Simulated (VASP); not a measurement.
Input of a VASP 6.6.1 run:

Contents of INCAR:

```
SYSTEM = HfO2
PREC     = Accurate       ! precision mode
ENCUT    = 600            ! plane-wave cutoff, eV
EDIFF    = 1E-6           ! SCF threshold, eV
ISMEAR   = -1             ! smearing method
SIGMA    = 0.02           ! smearing width, eV
LREAL    = .False.        ! projectors in reciprocal space
LASPH    = .True.         ! aspherical terms in the spheres
NELM     = 120            ! most SCF steps
ALGO     = Normal         ! electronic algorithm
ISIF     = 2              ! what is computed and relaxed
LWAVE    = .False.        ! write WAVECAR
LCHARG   = .True.         ! write CHGCAR
GGA      = PE             ! functional
LELF     = .True.         ! ELF
LVHAR    = .True.       
NBANDS   = 18             ! bands
GGA_COMPAT= .False.
```

File KPOINTS:

```
regular mesh
0
Gamma
  10 10 10
  0 0 0
```

File POSCAR:

```
HfO2
1.0
    0.0000000000      2.5052914730      2.5052914730
    2.5052914730      0.0000000000      2.5052914730
    2.5052914730      2.5052914730      0.0000000000
Hf O
1 2
Direct
    0.0000000000      0.0000000000      0.0000000000
    0.2500000000      0.2500000000      0.2500000000
    0.7500000000      0.7500000000      0.7500000000
```

Potentials or basis: VASP PAW PBE potentials, release 64 (Hf_pv, O).

Launch:

```sh
$ cat potpaw_PBE.64/Hf_pv/POTCAR potpaw_PBE.64/O/POTCAR > POTCAR
$ mpirun -np 1 vasp_std > vasp.out
```

Q: What does it give for the band gap on the k mesh?

A: 3.90 eV.

Q: What does it give for the pressure?

A: 9.8 GPa.

Caveat: the cell stands under pressure; spin-orbit coupling is left out, which moves the levels of the heavy elements. A k mesh can miss the band edges.

Cost: the PBE single point behind this (3 atoms in its input) took 29 s on one MPI rank of Intel Xeon 8481C. The host was shared, so the time is rough.
